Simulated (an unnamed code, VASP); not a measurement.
Al32O47 in VASP and in the unnamed code

```
CELL_PARAMETERS angstrom
4.80788 2.77583 8.74841
-4.80788 2.77583 8.74841
0.00000 -5.55167 8.74841
ATOMIC_POSITIONS crystal
Al 0.32456 0.32508 0.32459
Al 0.43698 0.42004 0.42762
Al 0.07430 0.07433 0.07390
Al 0.17405 0.17817 0.17704
Al 0.32419 0.32452 0.82399
Al 0.42612 0.42623 0.92687
Al 0.07487 0.07380 0.57410
Al 0.17617 0.17615 0.67644
Al 0.32420 0.82462 0.32380
Al 0.42659 0.92659 0.42600
Al 0.07412 0.57353 0.07462
Al 0.17692 0.67562 0.17672
Al 0.32441 0.82355 0.82423
Al 0.42617 0.92581 0.92677
Al 0.07699 0.57320 0.57206
Al 0.17669 0.67633 0.67591
Al 0.81409 0.32269 0.33015
Al 0.92650 0.42565 0.42514
Al 0.57371 0.07447 0.07455
Al 0.67695 0.17602 0.17607
Al 0.82444 0.32423 0.82368
Al 0.92678 0.42647 0.92563
Al 0.57394 0.07213 0.57528
Al 0.67704 0.17494 0.67814
Al 0.82488 0.82338 0.32400
Al 0.92677 0.92629 0.42569
Al 0.57450 0.57407 0.07394
Al 0.67647 0.67634 0.17617
Al 0.82482 0.82351 0.82449
Al 0.92665 0.92600 0.92670
Al 0.57405 0.57419 0.57420
Al 0.67733 0.67570 0.67578
O 0.22185 0.02872 0.37510
O 0.47214 0.12559 0.27830
O 0.02747 0.37575 0.22275
O 0.37505 0.22222 0.02814
O 0.12550 0.27759 0.47265
O 0.27887 0.47183 0.12525
O 0.22269 0.02848 0.87489
O 0.47341 0.12627 0.77618
O 0.02916 0.37515 0.72154
O 0.37669 0.22098 0.52799
O 0.12530 0.27872 0.97173
O 0.28007 0.47135 0.62481
O 0.22365 0.52749 0.37447
O 0.47289 0.62560 0.27759
O 0.02858 0.87522 0.22175
O 0.37562 0.72188 0.02820
O 0.12568 0.77850 0.47156
O 0.27812 0.97269 0.12492
O 0.22240 0.52849 0.87504
O 0.47237 0.62474 0.77825
O 0.02833 0.87537 0.72177
O 0.37530 0.72235 0.52833
O 0.12551 0.77826 0.97200
O 0.27883 0.97160 0.62537
O 0.72192 0.02951 0.37546
O 0.97093 0.12546 0.27888
O 0.53017 0.37454 0.22124
O 0.87572 0.22191 0.02787
O 0.77809 0.47265 0.12468
O 0.72215 0.02796 0.87585
O 0.97221 0.12487 0.77861
O 0.52907 0.37479 0.72070
O 0.87428 0.22227 0.52922
O 0.62544 0.27840 0.97146
O 0.77888 0.47191 0.62467
O 0.72082 0.52900 0.37569
O 0.97213 0.62498 0.27841
O 0.52860 0.87552 0.22186
O 0.87540 0.72206 0.02838
O 0.62559 0.77874 0.47182
O 0.77866 0.97198 0.12549
O 0.72240 0.52840 0.87476
O 0.97285 0.62536 0.77758
O 0.52887 0.87437 0.72228
O 0.87597 0.72208 0.52803
O 0.62551 0.77907 0.97121
O 0.77755 0.97406 0.62403
```

Alike in both runs: task single point; functional r2SCAN; k mesh 1 × 1 × 1; occupations fermi-dirac, width 0.01 eV; no spin polarisation.

|  | VASP | unnamed code |
| --- | --- | --- |
| version | VASP 6.6.1 | unnamed code |
| potentials or method | VASP PAW PBE potentials, release 64 (Al, O) | plane-wave PAW DFT |
| plane-wave cutoff (eV) | 580 | 500 |
| valence electrons in the cell | 378 | 378 |

```csv
,VASP,unnamed code,unnamed code less VASP
gap on the k mesh at the Fermi level (eV),4.56,4.52,-0.031
rms of the force components (eV/Å),0.032,0.029,-0.0028
```

VASP's potentials were made for PBE, not for r2SCAN. The functional is the same, so the differences come from potentials, cutoffs and numerics.

Time and hardware:

- unnamed code: 2.5 s of wall time on 1 NVIDIA H100 GPU, with 4 threads of an AMD EPYC 7R13 (Zen 3).

Each run was timed once on a host shared with other jobs, which can slow it. A run may also have computed things that aren't shown. The unnamed code was a development build.
